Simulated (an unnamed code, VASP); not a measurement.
# Two plane-wave programs on Zr3H

File INCAR:

```
ALGO = Normal ; EDIFF = 1E-7
ENCUT = 520 ; GGA = PE
ISIF = 2 ; ISMEAR = 0
LASPH = T ; LCHARG = T
LELF = T ; LREAL = F
LVHAR = T ; LWAVE = F
NBANDS = 47 ; NELM = 60
PREC = Accurate ; SIGMA = 0.2
```

Contents of KPOINTS:

```
k-points
0
Gamma
  4 6 6
```

The input POSCAR:

```
Zr3H
1.0
    0.0000000000      0.0000000000      5.2364109666
    5.6164565043      0.0000000000      0.0000000000
   -2.8082282522      4.8639940120      0.0000000000
Zr H
6 2
Direct
    0.0000000000      0.6704822771      0.6704822771
    0.5000000000      0.6704822771      0.0000000000
    0.5000000000      0.0000000000      0.6704822771
    0.5000000000      0.3295177229      0.3295177229
    0.0000000000      0.0000000000      0.3295177229
    0.0000000000      0.3295177229      0.0000000000
    0.2500000000      0.3333333333      0.6666666667
    0.7500000000      0.6666666667      0.3333333333
```

Input for the unnamed code:

```yaml
crystal:
  lattice:
    - [0.0, 0.0, 5.2364109666]
    - [5.6164565043, 0.0, 0.0]
    - [-2.8082282522, 4.863994012, 0.0]
  atoms:
    - { symbol: Zr, position: [0.0, 0.6704822771, 0.6704822771] }
    - { symbol: Zr, position: [0.5, 0.6704822771, 0.0] }
    - { symbol: Zr, position: [0.5, 0.0, 0.6704822771] }
    - { symbol: Zr, position: [0.5, 0.3295177229, 0.3295177229] }
    - { symbol: Zr, position: [0.0, 0.0, 0.3295177229] }
    - { symbol: Zr, position: [0.0, 0.3295177229, 0.0] }
    - { symbol: H, position: [0.25, 0.3333333333, 0.6666666667] }
    - { symbol: H, position: [0.75, 0.6666666667, 0.3333333333] }
basis:
  ecutwfc: 420
kpoints:
  mp_grid: { grid: [4, 6, 6] }
hamiltonian:
  xc: pbe
scf:
  occupations: { method: gaussian, width: 0.2 }
  lower_state_search: "off"
output:
  forces: true
  stress: true
  eigenvalues: true
```

Alike in both runs: task single point; functional PBE; k mesh 4 × 6 × 6; occupations gaussian, width 0.2 eV; no spin polarisation.

|  | VASP | unnamed code |
| --- | --- | --- |
| version | VASP 6.6.1 | unnamed code |
| potentials or method | VASP PAW PBE potentials, release 64 (Zr_sv, H) | scalar-relativistic, plane waves, PAW |
| plane-wave cutoff (eV) | 520 | 420 |
| valence electrons in the cell | 74 | 74 |

VASP gave:

```
gap on the k mesh at the Fermi level (eV)                     : none
pressure (GPa)                                                : 0.2
traceless stress, the component that is largest in VASP (GPa) : -0.12
rms of the force components (eV/Å)                            : 0.007
```

Estimate the unnamed code's values.

gap on the k mesh at the Fermi level (eV): none; pressure (GPa): 0.2; traceless stress, the component that is largest in VASP (GPa): -0.11; rms of the force components (eV/Å): 0.008.

Atom by atom the forces differ by 0.001 eV/Å (rms over components). A gap of «none» marks a metal or a gap that the smearing closes. With one functional, cell and mesh, what is left measures potentials, basis and numerics.

Time and hardware:

- unnamed code: 5.5 s of wall time on 1 thread of an Intel Xeon 6975P-C (Granite Rapids), started by `dft run input.yaml --threads 1 --pin off --max-ram 2560MiB --backend cpu --events-out ev --progress --plain --runs-dir out`.

Each run was timed once on a host shared with other jobs, which can slow it. A time includes anything else that the run computed. The unnamed code was a development build. These times show the scale of the cost.
